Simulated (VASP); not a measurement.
# TaRh3 (Pm-3m) in VASP: notebook

The runs below take TaRh3 through single point, relaxation of cell and atoms, with LDA.

All numbers are computed with VASP 6.6.1; they aren't measurements. Logs are shortened: lines on timing, memory, paths and dates and some standing lists are left out, and cuts for length are marked.

### Step 1. The cell of the first run

The structure is cubic, space group Pm-3m (No. 221). The conventional cell has a = 3.796 Å, b = 3.796 Å, c = 3.796 Å, α = 90.00°, β = 90.00°, γ = 90.00°. Ta (site symmetry m-3m) has 12 Rh at 2.68 Å within 3.5 Å. Rh (site symmetry 4/mmm) has 4 Ta at 2.68 Å and 8 Rh at 2.68 Å within 3.5 Å.

### Step 2. Single point, LDA (13.67 Å³/atom)

File INCAR:

```
SYSTEM = TaRh3
PREC = Accurate
ENCUT = 520
EDIFF = 1E-6
ISMEAR = -1
SIGMA = 0.15
LREAL = .FALSE.
LASPH = .TRUE.
NELM = 100
ALGO = Fast
ISIF = 2
LWAVE = .FALSE.
LCHARG = .FALSE.
GGA = CA
NBANDS = 36
```

File KPOINTS:

```
regular mesh
0
G
  12 12 12
  0 0 0
```

File POSCAR:

```
TaRh3
1.0
    3.7956388407      0.0000000000      0.0000000000
    0.0000000000      3.7956388407      0.0000000000
    0.0000000000      0.0000000000      3.7956388407
Ta Rh
1 3
Direct
    0.0000000000      0.0000000000      0.0000000000
    0.0000000000      0.5000000000      0.5000000000
    0.5000000000      0.0000000000      0.5000000000
    0.5000000000      0.5000000000      0.0000000000
```

Potentials or basis: VASP PAW LDA potentials, release 64 (Ta_pv, Rh_pv).

The run is started by

```
cat potpaw_LDA.64/Ta_pv/POTCAR potpaw_LDA.64/Rh_pv/POTCAR > POTCAR
mpirun -np 1 vasp_std > vasp.out
```

OUTCAR:

```text
SYSTEM = TaRh3
   PREC = Accurate
   ENCUT = 520
   EDIFF = 1E-6
   ISMEAR = -1
   LREAL = .FALSE.
   LASPH = .TRUE.
   NELM = 100
   ISIF = 2
   GGA = CA

 ion  position               nearest neighbor table
   1  0.000  0.000  0.000-   2 2.68   3 2.68   4 2.68   2 2.68   3 2.68   2 2.68   4 2.68   2 2.68
                             3 2.68   4 2.68   3 2.68   4 2.68
   2  0.000  0.500  0.500-   1 2.68   3 2.68   4 2.68   1 2.68   4 2.68   1 2.68   3 2.68   1 2.68
                             3 2.68   4 2.68   4 2.68   3 2.68
   3  0.500  0.000  0.500-   1 2.68   2 2.68   4 2.68   1 2.68   4 2.68   2 2.68   4 2.68   4 2.68
                             1 2.68   2 2.68   1 2.68   2 2.68
   4  0.500  0.500  0.000-   1 2.68   2 2.68   3 2.68   2 2.68   3 2.68   1 2.68   3 2.68   3 2.68
                             1 2.68   2 2.68   2 2.68   1 2.68

  LATTYP: Found a simple cubic cell.
 ALAT       =     3.7956388407

  Lattice vectors:

 A1 = (   3.7956388407,   0.0000000000,   0.0000000000)
 A2 = (   0.0000000000,   3.7956388407,   0.0000000000)
 A3 = (   0.0000000000,   0.0000000000,   3.7956388407)

Analysis of symmetry for initial positions (statically):
=====================================================================
 Subroutine PRICEL returns:
 Original cell was already a primitive cell.

 Routine SETGRP: Setting up the symmetry group for a
 simple cubic supercell.

 Subroutine GETGRP returns: Found 48 space group operations
 (whereof 48 operations were pure point group operations)
 out of a pool of 48 trial point group operations.

The static configuration has the point symmetry O_h .

Analysis of symmetry for dynamics (positions and initial velocities):
=====================================================================
 Subroutine PRICEL returns:
 Original cell was already a primitive cell.

 Routine SETGRP: Setting up the symmetry group for a
 simple cubic supercell.

 Subroutine GETGRP returns: Found 48 space group operations
 (whereof 48 operations were pure point group operations)
 out of a pool of 48 trial point group operations.

The dynamic configuration has the point symmetry O_h .

 Subroutine INISYM returns: Found 48 space group operations
 (whereof 48 operations are pure point group operations),
 and found     1 'primitive' translations

----------------------------------------------------------------------------------------
[... 90 lines left out ...]
   ICHARG =      2    charge: 1-file 2-atom 10-const
   ISPIN  =      1    spin polarized calculation?
   LNONCOLLINEAR =      F non collinear calculations
   LSORBIT =      F    spin-orbit coupling
   LASPH  =      T    aspherical Exc in radial PAW
   ENCUT  =  520.0 eV  38.22 Ry    6.18 a.u.   7.06  7.06  7.06*2*pi/ulx,y,z
   NELM   =    100;   NELMIN=  2; NELMDL= -5     # of ELM steps
   EDIFF  = 0.1E-05   stopping-criterion for ELM
   LREAL  =      F    real-space projection
   EDIFFG = 0.1E-04   stopping-criterion for IOM
   NSW    =      0    number of steps for IOM
   IBRION =     -1    ionic relax: 0-MD 1-quasi-New 2-CG
   NFREE  =      0    steps in history (QN), initial steepest desc. (CG)
   ISIF   =      2    stress and relaxation
   ISYM   =      2    0-nonsym 1-usesym 2-fastsym
   POTIM  = 0.5000    time-step for ionic-motion
   TEBEG  =    0.0;   TEEND  =   0.0 temperature during run
   PSTRESS=    0.0 pullay stress
   NELECT =      56.0000    total number of electrons
   NUPDOWN=      -1.0000    fix difference up-down
   EMIN   =  10.00;   EMAX   =-10.00  energy-range for DOS
   EFERMI =   0.00;   METHOD = LEGACY
   ISMEAR =    -1;   SIGMA  =   0.15  broadening in eV -4-tet -1-fermi 0-gaus
   EFERMI_NEDOS =   21; number of points for ismear=-14 and -15
   IALGO  =     68    algorithm
   IMIX   =      4    mixing-type and parameters
     AMIX     =   0.40;   BMIX     =  1.00
     AMIX_MAG =   1.60;   BMIX_MAG =  1.00
  volume/ion in A,a.u.               =      13.67        92.26
  Fermi-wavevector in a.u.,A,eV,Ry     =   1.650134  3.118302 37.047891  2.722943
  Thomas-Fermi vector in A             =   2.739136
   LORBIT       =      0    0 simple, 1 ext, 2 COOP (PROOUT), +10 PAW based schemes
   GGA     = CA    functional components
   LHFCALC =     F    Hartree Fock is set to
   AEXX    =    0.0000 exact exchange contribution
   IVDW    =     0    specifies the selected vdW correction
   LEPSILON=     F    determine dielectric tensor
   LRPA    =     F    only Hartree local field effects (RPA)
 non-spin polarized calculation
 RMM-DIIS sequential band-by-band and
  energy-cutoff  :      520.00
  volume of cell :       54.68
 maximum number of plane-waves:      1492
   NGX = 15   NGY = 15   NGZ = 15

 number of electron      56.0000050 magnetization

 Free energy of the ion-electron system (eV)
  ---------------------------------------------------
  ext. energy  EPLUGINS =         0.00000000
  ---------------------------------------------------
  free energy    TOTEN  =       -41.42615087 eV

  energy without entropy =      -41.26396585  energy(sigma->0) =      -41.34505836

 E-fermi :  11.1609     XC(G=0): -14.3690

 val. band max:       11.1593869597   @ k =   0.1667   0.1667   0.0000
 cond. band min:      11.1703171456   @ k =   0.5000   0.5000   0.4167
 fundamental gap:      0.0109301860
 Fermi energy:        11.1608835986

 k-point     1 :       0.0000    0.0000    0.0000
  band No.  band energies     occupation
      1     -35.5086      2.00000
      2     -35.5086      2.00000
      3     -35.5086      2.00000
      4     -35.2257      2.00000
      5     -35.2257      2.00000
      6     -35.2257      2.00000
[... 925 lines left out ...]
     35      17.1912      0.00000
     36      18.5183      0.00000

 [... further k-points ...]
[... 5 lines left out ...]
  --------------------------------------------------------------------------------------
  -------------------------------------------------------------------------------------
  Total        2.6698686      2.6698686      2.6698686      0.0000000      0.0000000      0.0000000
  in kB       78.2250451     78.2250451     78.2250451      0.0000000      0.0000000      0.0000000
  external PRESSURE =      78.2250451 kB  Pullay stress =       0.0000000 kB

 VOLUME and BASIS-vectors are now :
 -----------------------------------------------------------------------------
  energy-cutoff  :      520.00
  volume of cell :       54.68
      direct lattice vectors                 reciprocal lattice vectors
     3.795638841  0.000000000  0.000000000     0.263460261  0.000000000  0.000000000
     0.000000000  3.795638841  0.000000000     0.000000000  0.263460261  0.000000000
     0.000000000  0.000000000  3.795638841     0.000000000  0.000000000  0.263460261

 POSITION                                       TOTAL-FORCE (eV/Angst)
 -----------------------------------------------------------------------------------
      0.00000      0.00000      0.00000         0.000000      0.000000      0.000000
      0.00000      1.89782      1.89782         0.000000      0.000000      0.000000
      1.89782      0.00000      1.89782         0.000000      0.000000      0.000000
      1.89782      1.89782      0.00000         0.000000      0.000000      0.000000
 -----------------------------------------------------------------------------------
    total drift:                                0.000000      0.000000      0.000000

  FREE ENERGIE OF THE ION-ELECTRON SYSTEM (eV)
  ---------------------------------------------------
  free  energy   TOTEN  =       -41.4261508711 eV

  energy  without entropy=      -41.2639658486  energy(sigma->0) =      -41.34505836
```

OSZICAR:

```text
N       E                     dE             d eps       ncg     rms          rms(c)
DAV:   1     0.686652907960E+03    0.68665E+03   -0.33779E+04  6056   0.179E+03
DAV:   2    -0.176529638864E+02   -0.70431E+03   -0.68759E+03  6308   0.555E+02
DAV:   3    -0.433508812172E+02   -0.25698E+02   -0.24952E+02  6604   0.111E+02
DAV:   4    -0.437106995904E+02   -0.35982E+00   -0.35891E+00  6336   0.127E+01
DAV:   5    -0.437150337887E+02   -0.43342E-02   -0.43341E-02  6576   0.146E+00    0.256E+01
RMM:   6    -0.417727240528E+02    0.19423E+01   -0.42493E+00  6073   0.138E+01    0.102E+01
RMM:   7    -0.415969708447E+02    0.17575E+00   -0.13424E+00  6665   0.501E+00    0.394E+00
RMM:   8    -0.414360254833E+02    0.16095E+00   -0.36389E-01  6200   0.364E+00    0.124E+00
RMM:   9    -0.414260619631E+02    0.99635E-02   -0.33527E-02  6725   0.121E+00    0.294E-01
RMM:  10    -0.414261257318E+02   -0.63769E-04   -0.43562E-03  6861   0.389E-01    0.118E-01
RMM:  11    -0.414261369534E+02   -0.11222E-04   -0.62748E-04  7073   0.172E-01    0.527E-02
RMM:  12    -0.414261502864E+02   -0.13333E-04   -0.14615E-04  7223   0.642E-02    0.200E-02
RMM:  13    -0.414261500560E+02    0.23042E-06   -0.29220E-05  6879   0.372E-02    0.434E-03
RMM:  14    -0.414261508711E+02   -0.81510E-06   -0.97278E-06  5971   0.177E-02
   1 F= -.41426151E+02 E0= -.41345058E+02  d E =-.162185E+00
```

stdout:

```text
POSCAR found type information on POSCAR TaRh
 POSCAR found :  2 types and       4 ions
 scaLAPACK will be used
 LDA part: xc-table for (Slater(with rela. corr.)+CA(PZ))
 , standard interpolation
 POSCAR, INCAR and KPOINTS ok, starting setup
 FFT: planning ... GRIDC
 FFT: planning ... GRID_SOFT
 FFT: planning ... GRID
 WAVECAR not read
 entering main loop
```

Wall time 2.4 min (1 thread of Intel Xeon 6975P-C (Granite Rapids), shared host); peak memory 0.24 GiB.

What came out:

```yaml
Free_energy: -41.4262 eV
Pressure: 7.8 GPa
Band_gap_on_the_k_mesh: zero (bands 28 and 29 overlap by 2.17 eV)
```

Caveat: the cell stands under pressure; spin-orbit coupling is left out, which moves the levels of the heavy elements.

### Step 3. Single point, LDA

This run uses another cell than the first one, of 13.95 Å³/atom.

File INCAR:

```
SYSTEM = TaRh3
PREC     = Accurate       ! precision mode
ENCUT    = 520            ! plane-wave cutoff, eV
EDIFF    = 1E-6           ! SCF threshold, eV
ISMEAR   = -1             ! smearing method
SIGMA    = 0.15           ! smearing width, eV
LREAL    = .False.        ! projectors in reciprocal space
LASPH    = .True.         ! aspherical terms in the spheres
NELM     = 100            ! most SCF steps
ALGO     = Fast           ! electronic algorithm
ISIF     = 2              ! what is computed and relaxed
LWAVE    = .False.        ! write WAVECAR
LCHARG   = .False.        ! write CHGCAR
NBANDS   = 36             ! bands
```

File KPOINTS:

```
Automatic mesh
0
Gamma
  12 12 12
  0 0 0
```

File POSCAR:

```
TaRh3
1.0
    3.8212858270      0.0000000000      0.0000000000
    0.0000000000      3.8212858270      0.0000000000
    0.0000000000      0.0000000000      3.8212858270
Ta Rh
1 3
Direct
    0.0000000000      0.0000000000      0.0000000000
    0.0000000000      0.5000000000      0.5000000000
    0.5000000000      0.0000000000      0.5000000000
    0.5000000000      0.5000000000      0.0000000000
```

Potentials or basis: VASP PAW LDA potentials, release 64 (Ta_pv, Rh_pv).

The run is started by

```
cat potpaw_LDA.64/Ta_pv/POTCAR potpaw_LDA.64/Rh_pv/POTCAR > POTCAR
mpirun -np 1 vasp_std > vasp.out
```

OUTCAR:

```text
SYSTEM = TaRh3
   PREC = Accurate
   ENCUT = 520
   EDIFF = 1E-6
   ISMEAR = -1
   LREAL = .False.
   LASPH = .True.
   NELM = 100
   ISIF = 2

 ion  position               nearest neighbor table
   1  0.000  0.000  0.000-   2 2.70   3 2.70   4 2.70   2 2.70   3 2.70   2 2.70   4 2.70   2 2.70
                             3 2.70   4 2.70   3 2.70   4 2.70
   2  0.000  0.500  0.500-   1 2.70   3 2.70   4 2.70   1 2.70   4 2.70   1 2.70   3 2.70   1 2.70
                             3 2.70   4 2.70   4 2.70   3 2.70
   3  0.500  0.000  0.500-   1 2.70   2 2.70   4 2.70   1 2.70   4 2.70   2 2.70   4 2.70   4 2.70
                             1 2.70   2 2.70   1 2.70   2 2.70
   4  0.500  0.500  0.000-   1 2.70   2 2.70   3 2.70   2 2.70   3 2.70   1 2.70   3 2.70   3 2.70
                             1 2.70   2 2.70   2 2.70   1 2.70

  LATTYP: Found a simple cubic cell.
 ALAT       =     3.8212858270

  Lattice vectors:

 A1 = (   3.8212858270,   0.0000000000,   0.0000000000)
 A2 = (   0.0000000000,   3.8212858270,   0.0000000000)
 A3 = (   0.0000000000,   0.0000000000,   3.8212858270)

Analysis of symmetry for initial positions (statically):
[... 173 lines left out ...]
  free energy    TOTEN  =       -41.45745094 eV

  energy without entropy =      -41.28892270  energy(sigma->0) =      -41.37318682

 E-fermi :  10.8273     XC(G=0): -14.2453

 val. band max:       10.8241888748   @ k =   0.1667   0.1667   0.0000
 cond. band min:      10.8285134517   @ k =   0.5000   0.5000   0.4167
 fundamental gap:      0.0043245768
 Fermi energy:        10.8273486435

 k-point     1 :       0.0000    0.0000    0.0000
  band No.  band energies     occupation
      1     -35.7686      2.00000
      2     -35.7686      2.00000
      3     -35.7686      2.00000
      4     -35.5069      2.00000
      5     -35.5069      2.00000
      6     -35.5069      2.00000
[... 925 lines left out ...]
     35      16.6988      0.00000
     36      18.0373      0.00000

 [... further k-points ...]
[... 5 lines left out ...]
  --------------------------------------------------------------------------------------
  -------------------------------------------------------------------------------------
  Total        0.3879840      0.3879840      0.3879840      0.0000000      0.0000000      0.0000000
  in kB       11.1402728     11.1402728     11.1402728      0.0000000      0.0000000      0.0000000
  external PRESSURE =      11.1402728 kB  Pullay stress =       0.0000000 kB

 VOLUME and BASIS-vectors are now :
 -----------------------------------------------------------------------------
  energy-cutoff  :      520.00
  volume of cell :       55.80
      direct lattice vectors                 reciprocal lattice vectors
     3.821285827  0.000000000  0.000000000     0.261692018  0.000000000  0.000000000
     0.000000000  3.821285827  0.000000000     0.000000000  0.261692018  0.000000000
     0.000000000  0.000000000  3.821285827     0.000000000  0.000000000  0.261692018

 POSITION                                       TOTAL-FORCE (eV/Angst)
 -----------------------------------------------------------------------------------
      0.00000      0.00000      0.00000         0.000000      0.000000      0.000000
      0.00000      1.91064      1.91064         0.000000      0.000000      0.000000
      1.91064      0.00000      1.91064         0.000000      0.000000      0.000000
      1.91064      1.91064      0.00000         0.000000      0.000000      0.000000
 -----------------------------------------------------------------------------------
    total drift:                                0.000000      0.000000      0.000000

  FREE ENERGIE OF THE ION-ELECTRON SYSTEM (eV)
  ---------------------------------------------------
  free  energy   TOTEN  =       -41.4574509450 eV

  energy  without entropy=      -41.2889227016  energy(sigma->0) =      -41.37318682
```

stdout:

```text
POSCAR found type information on POSCAR TaRh
 POSCAR found :  2 types and       4 ions
 scaLAPACK will be used
 LDA part: xc-table for (Slater(with rela. corr.)+CA(PZ))
 , standard interpolation
 POSCAR, INCAR and KPOINTS ok, starting setup
 FFT: planning ... GRIDC
 FFT: planning ... GRID_SOFT
 FFT: planning ... GRID
 WAVECAR not read
 entering main loop
```

Wall time 2.4 min (1 thread of Intel Xeon 6975P-C (Granite Rapids), shared host); peak memory 0.23 GiB.

What came out:

```yaml
Free_energy: -41.4575 eV
Pressure: 1.1 GPa
Band_gap_on_the_k_mesh: zero (bands 28 and 29 overlap by 2.10 eV)
```

Caveat: spin-orbit coupling is left out, which moves the levels of the heavy elements.

### Step 4. Single point, LDA (14.23 Å³/atom)

This run uses another cell than the first one, of 14.23 Å³/atom.

File INCAR:

```
PREC     = Accurate       # precision mode
ENCUT    = 520            # plane-wave cutoff, eV
EDIFF    = 1E-6           # SCF threshold, eV
ISMEAR   = -1             # smearing method
SIGMA    = 0.15           # smearing width, eV
LREAL    = F              # projectors in reciprocal space
LASPH    = T              # aspherical terms in the spheres
NELM     = 60             # most SCF steps
ALGO     = Fast           # electronic algorithm
ISIF     = 2              # what is computed and relaxed
LWAVE    = F              # write WAVECAR
LCHARG   = F              # write CHGCAR
NBANDS   = 36             # bands
```

File KPOINTS:

```
Automatic mesh
0
Gamma
  12 12 12
```

File POSCAR:

```
TaRh3
1.0
    3.8465930932      0.0000000000      0.0000000000
    0.0000000000      3.8465930932      0.0000000000
    0.0000000000      0.0000000000      3.8465930932
Ta Rh
1 3
Direct
    0.0000000000      0.0000000000      0.0000000000
    0.0000000000      0.5000000000      0.5000000000
    0.5000000000      0.0000000000      0.5000000000
    0.5000000000      0.5000000000      0.0000000000
```

The run is started by

```
cat potpaw_LDA.64/Ta_pv/POTCAR potpaw_LDA.64/Rh_pv/POTCAR > POTCAR
mpirun -np 1 vasp_std > vasp.out
```

It took 2.7 min on 1 thread of Intel Xeon 6975P-C (Granite Rapids), shared host; peak memory 0.25 GiB.

The run converged. Its results:

```yaml
Free_energy: -41.4450 eV
Pressure: -4.8 GPa
Band_gap_on_the_k_mesh: zero (bands 28 and 29 overlap by 2.02 eV)
```

Levels at points of the mesh, in eV from the Fermi level:
| k point | band 24 | band 25 | band 26 | band 27 | band 28 | band 29 | band 30 | band 31 | band 32 | band 33 |
| --- | --- | --- | --- | --- | --- | --- | --- | --- | --- | --- |
| (0.00, 0.00, 0.00) | -0.54 | 0.46 | 0.99 | 0.99 | 0.99 | 3.18 | 3.18 | 3.37 | 3.37 | 3.37 |
| (0.50, 0.00, 0.00) | -1.53 | -1.45 | -1.45 | -1.32 | -0.21 | 0.72 | 0.72 | 1.00 | 1.60 | 2.09 |
| (0.50, 0.50, 0.00) | -2.43 | -1.97 | -1.79 | -1.79 | -1.23 | -1.03 | 1.37 | 1.37 | 1.65 | 3.05 |
| (0.50, 0.50, 0.50) | -2.31 | 0.55 | 0.55 | 0.55 | 0.70 | 0.91 | 0.91 | 0.91 | 2.83 | 2.83 |

Caveat: the cell stands under tension; spin-orbit coupling is left out, which moves the levels of the heavy elements.

[end of part 1 of 2]
